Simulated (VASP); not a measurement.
## Pt: single point with PBEsol

The system is Pt.

```xyz
2
Lattice="2.8573 0.0000 0.0000 -1.4286 2.3071 0.0000 0.0000 0.0000 4.7921" Properties=species:S:1:pos:R:3 pbc="T T T"
Pt    1.4286    0.7690    3.5941
Pt    0.0000    1.5381    1.1980
```

This cell differs from its parent crystal: strain +0.0350 x Voigt [1, -1, 0, 0, 0, 0].

```json
{
 "Program": "VASP 6.6.1",
 "Task": "single point",
 "Functional": "PBEsol",
 "Potentials or basis": "VASP PAW PBE potentials, release 64 (Pt)",
 "Cutoff": "520 eV",
 "k mesh": "18 × 18 × 10",
 "Occupations": "gaussian, width 0.15 eV",
 "Spin": "no spin polarisation",
 "Dipole correction": "no",
 "Further INCAR settings": "ALGO = Fast; EDIFF = 1e-07; NBANDS = 17"
}
```

```json
{
  "Pressure": "-9.9 GPa",
  "Largest force": "0.030 eV/Å",
  "Band gap on the k mesh": "zero (bands 10 and 11 overlap by 1.49 eV)"
}
```

Forces in eV/Å, atoms in the order of the input:
```
Pt   0.000  0.030  0.000
Pt   0.000 -0.030  0.000
```

Stress tensor (GPa, compression positive):
```
-14.85   0.00   0.00
  0.00  -2.93   0.00
  0.00   0.00 -12.02
```

Levels at points of the mesh, in eV from the Fermi level:
```tsv
k point	band 6	band 7	band 8	band 9	band 10	band 11	band 12	band 13	band 14	band 15
(0.00, 0.00, 0.00)	-2.77	-2.44	-1.87	-1.68	-0.78	-0.30	-0.10	4.64	15.07	15.67
(0.50, 0.00, 0.00)	-2.79	-2.69	0.10	0.15	0.35	2.19	3.59	6.98	8.58	9.26
(0.00, 0.50, 0.00)	-2.54	-2.44	-0.13	0.50	0.70	2.53	4.18	7.86	9.22	10.04
(0.00, 0.00, 0.50)	-3.96	-2.82	-2.82	-0.88	-0.88	-0.64	-0.64	11.87	11.87	15.51
(0.50, 0.00, 0.50)	-1.61	-0.93	-0.93	0.29	0.29	1.56	1.56	6.17	6.17	13.89
(0.00, 0.50, 0.50)	-2.10	-0.74	-0.74	0.61	0.61	2.02	2.02	7.12	7.12	14.38
```

Wall time 76 s on 1 thread of Intel(R) Xeon(R) 6975P-C (Granite Rapids), with other jobs on the host, peak memory 0.35 GiB.

Caveat: the cell differs from its parent crystal (strain +0.0350 x Voigt [1, -1, 0, 0, 0, 0]); the stress differs along the axes, from -15 to -3 GPa; the PAW data sets were made with another functional, which shifts forces and pressure a little; spin-orbit coupling is left out, which moves the levels of the heavy elements.
